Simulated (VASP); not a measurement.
Write the native input for VASP 6.6.1 that does the following.

```
Task                   : single point
Functional             : PBE
Potentials or basis    : VASP PAW PBE potentials, release 64 (Ti_sv, Si, Mo_sv)
Cutoff                 : 500 eV
k mesh                 : 4 × 4 × 3
Occupations            : gaussian, width 0.2 eV
Spin                   : no spin polarisation
Dipole correction      : no
Further INCAR settings : ALGO = Normal; EDIFF = 1e-06; NBANDS = 48
```

The structure of Ti5SiMo lies in POSCAR:

```
Ti5SiMo
1.0
    5.3970088212     -0.0000000035      0.0000000000
   -2.6985044076      4.6739467453      0.0000000000
    0.0000000000      0.0000000000      4.8438728045
Ti Si Mo
5 1 1
Direct
    0.5000000000      0.0000000000      0.0000000000
    0.0000000000      0.5000000000      0.0000000000
    0.5000000000      0.5000000000      0.0000000000
    0.3333333333      0.6666666667      0.5000000000
    0.6666666667      0.3333333333      0.5000000000
    0.0000000000      0.0000000000      0.5000000000
    0.0000000000      0.0000000000      0.0000000000
```

The cell was generated, and may not be a known phase.

The input as run:

INCAR

```
SYSTEM = Ti5SiMo
PREC     = Accurate       ! precision mode
ENCUT    = 500            ! plane-wave cutoff, eV
EDIFF    = 1E-6           ! SCF threshold, eV
ISMEAR   = 0              ! smearing method
SIGMA    = 0.2            ! smearing width, eV
LREAL    = .False.        ! projectors in reciprocal space
LASPH    = .True.         ! aspherical terms in the spheres
NELM     = 120            ! most SCF steps
ALGO     = Normal         ! electronic algorithm
ISIF     = 2              ! what is computed and relaxed
LWAVE    = .False.        ! write WAVECAR
LCHARG   = .False.        ! write CHGCAR
GGA      = PE             ! functional
NBANDS   = 48             ! bands
GGA_COMPAT= .False.
```

KPOINTS

```
Automatic mesh
0
Gamma
  4 4 3
  0 0 0
```

Potentials or basis: VASP PAW PBE potentials, release 64 (Ti_sv, Si, Mo_sv).

Command:

```bash
$ cat potpaw_PBE.64/Ti_sv/POTCAR potpaw_PBE.64/Si/POTCAR potpaw_PBE.64/Mo_sv/POTCAR > POTCAR
$ mpirun -np 1 vasp_std > vasp.out
```

Results of the run:

- Pressure: -0.1 GPa
- Band gap on the k mesh: zero (bands 39 and 40 overlap by 0.37 eV)

Caveat: the k points lie up to 0.43 Å⁻¹ apart.

It took 43 s on 1 thread of Intel Xeon 8481C, with other jobs on the host, peak memory 0.24 GiB.
